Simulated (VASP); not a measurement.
A run of VASP 6.6.1:

The input INCAR:

```
SYSTEM = NaHF2
PREC = Accurate ; ENCUT = 520
EDIFF = 1E-7 ; ISMEAR = 0
SIGMA = 0.05 ; LREAL = .FALSE.
LASPH = .TRUE. ; NELM = 100
ALGO = Normal ; ISIF = 2
LWAVE = .FALSE. ; LCHARG = .FALSE.
GGA = CA ; NBANDS = 19
```

The input KPOINTS:

```
Automatic mesh
0
G
  9 9 9
  0 0 0
```

File POSCAR:

```
NaHF2
1.0
    1.7284452171      0.9979183114      4.6388706988
   -1.7284452171      0.9979183114      4.6388706988
    0.0000000000     -1.9958366228      4.6388706988
Na H F
1 1 2
Direct
   -0.1869917991     -0.0134254071      0.2004172062
    0.5000000000      0.5000000000      0.5000000000
    0.4100000000      0.4100000000      0.4100000000
    0.5900000000      0.5900000000      0.5900000000
```

Potentials or basis: VASP PAW LDA potentials, release 64 (Na_pv, H, F).

The run is started by

```console
$ cat potpaw_LDA.64/Na_pv/POTCAR potpaw_LDA.64/H/POTCAR potpaw_LDA.64/F/POTCAR > POTCAR
$ mpirun -np 1 vasp_std > vasp.out
```

Hardware: 1 thread of AMD EPYC 9R45 96-Core Processor (Zen 5) (shared host).

Problem. Estimate the wall time of this run.

Solution. Run time: 4.4 min on 1 thread of AMD EPYC 9R45 96-Core Processor (Zen 5) (shared host), peak memory 0.38 GiB. Counts: scf iterations 14, k points 365.
